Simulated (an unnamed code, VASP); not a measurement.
Cd2O in VASP and in the unnamed code

```
CELL_PARAMETERS angstrom
3.38626 0.00000 0.00000
-1.69313 2.93259 0.00000
0.00000 0.00000 10.15464
ATOMIC_POSITIONS crystal
Cd 0.00000 0.00000 0.00000
Cd 0.33333 0.66667 0.72619
Cd 0.66667 0.33333 0.27381
Cd 0.00000 0.00000 0.50000
O 0.33333 0.66667 0.13541
O 0.66667 0.33333 0.86459
```

Alike in both runs: task relaxation of cell and atoms; functional PBE; k mesh 12 × 12 × 4; occupations gaussian, width 0.1 eV; no spin polarisation.

|  | VASP | unnamed code |
| --- | --- | --- |
| version | VASP 6.6.1 | unnamed code |
| potentials or method | VASP PAW PBE potentials, release 64 (Cd, O) | scalar-relativistic, plane waves, PAW |
| plane-wave cutoff (eV) | 600 | 420 |
| valence electrons in the cell | 60 | 92 |

The unnamed code gave:

```
gap on the k mesh at the Fermi level, each at its own relaxed structure (eV)  : none
relaxed volume (Å³/atom)                                                      : 16.85
relaxed length of the cell vector where the two differ most in proportion (Å) : 10.236
```

Task: What did VASP give for the same quantities?

Result: gap on the k mesh at the Fermi level, each at its own relaxed structure (eV): none; relaxed volume (Å³/atom): 16.95; relaxed length of the cell vector where the two differ most in proportion (Å): 10.263.

A gap of «none» marks a metal or a gap that the smearing closes. VASP's potentials hold 60 valence electrons a cell and the unnamed code's 92, so a difference there can come from the potentials and not from the codes.

How long it took:

|  | VASP | unnamed code |
| --- | --- | --- |
| wall time | not given | 59 s |
| run on | 1 core | 1 thread |
| processor | AMD EPYC 9R45 (Zen 5) | Intel Xeon Platinum 8488C (Sapphire Rapids) |
| launch command | `mpirun -np 1 vasp_std > vasp.out` | `dft run input.yaml --threads 1 --pin off --max-ram 2560MiB --backend cpu --events-out ev --progress --plain --runs-dir out` |

Each run was timed once on a shared host, so it is rough. The unnamed code's time covers its whole relaxation, of 5 steps. The unnamed code was a development build. These times show the scale of the cost.
